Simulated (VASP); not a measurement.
Crystal: Ba2Os.

```
CELL_PARAMETERS angstrom
0.00000 4.15764 0.00000
4.15764 0.00000 0.00000
2.07882 2.07882 -7.39656
ATOMIC_POSITIONS crystal
Os 0.00000 0.00000 0.00000
Ba 0.37000 0.37000 0.26000
Ba 0.63000 0.63000 0.74000
```

| Property | Result |
| --- | --- |
| Program | VASP 6.6.1 |
| Task | relaxation of cell and atoms |
| Functional | RPBE |
| Potentials or basis | VASP PAW PBE potentials, release 64 (Os_sv_GW, Ba_sv) |
| Cutoff | 560 eV |
| k mesh | 5 × 5 × 5 |
| Occupations | fermi-dirac, width 0.1 eV |
| Spin | no spin polarisation |

At the start: pressure -3.7 GPa; volume 42.62 Å³/atom.

Where does the relaxation end?

Over 18 steps the energy falls by 132.9 meV/atom and the volume is 39.86 Å³/atom (-6.5 %); space group I4/mmm (No. 139, to 0.1 Å) before and after.

The path:
| step | energy change (eV) | largest force (eV/Å) | pressure (GPa) | volume (Å³) |
| --- | --- | --- | --- | --- |
| 1 | 0.0000 | 0.9595 | -3.69 | 127.86 |
| 2 | -0.3145 | 0.2573 | -0.48 | 110.53 |
| 3 | -0.3195 | 0.1257 | 0.18 | 108.41 |
| 4 | -0.3304 | 0.1538 | 0.22 | 108.67 |
| 5 | -0.3507 | 0.2282 | 0.37 | 109.37 |
| 6 | -0.3340 | 0.3103 | 0.72 | 110.32 |
| 7 | -0.3548 | 0.2508 | 0.49 | 109.70 |
| 8 | -0.3653 | 0.2569 | 0.25 | 111.47 |
| 9 | -0.3830 | 0.2694 | -0.42 | 116.89 |
| 10 | -0.3943 | 0.0755 | 0.06 | 116.78 |
| 11 | -0.3952 | 0.0018 | 0.23 | 116.73 |
| 12 | -0.3967 | 0.0087 | 0.11 | 117.86 |
| 13 | -0.3973 | 0.0214 | -0.02 | 119.23 |
| 14 | -0.3983 | 0.0098 | -0.08 | 119.72 |
| 15 | -0.3984 | 0.0257 | -0.12 | 119.98 |
| 16 | -0.3984 | 0.0226 | -0.10 | 119.92 |
| 17 | -0.3985 | 0.0080 | 0.09 | 119.33 |
| 18 | -0.3986 | 0.0048 | 0.01 | 119.57 |

Final structure:
```cif
data_structure
_symmetry_space_group_name_H-M 'P 1'
_symmetry_Int_Tables_number 1
_cell_length_a 3.8643
_cell_length_b 3.8643
_cell_length_c 8.4604
_cell_angle_alpha 76.798
_cell_angle_beta 76.798
_cell_angle_gamma 90.000
_cell_volume 119.57
loop_
_atom_site_label
_atom_site_type_symbol
_atom_site_fract_x
_atom_site_fract_y
_atom_site_fract_z
_atom_site_occupancy
Os1 Os 0.00000 0.00000 0.00000 1
Ba1 Ba 0.38612 0.38612 0.22775 1
Ba2 Ba 0.61388 0.61388 0.77225 1
```

Caveat: the PAW data sets were made with another functional, which shifts forces and pressure a little.

Timing: the RPBE cell relaxation behind this (3 atoms in its input) took 21 min on one MPI rank of AMD EPYC 7R13 (Zen 3). Launch command: `mpirun -np 1 vasp_std > vasp.out`. The host was shared with other jobs, which can slow a run.
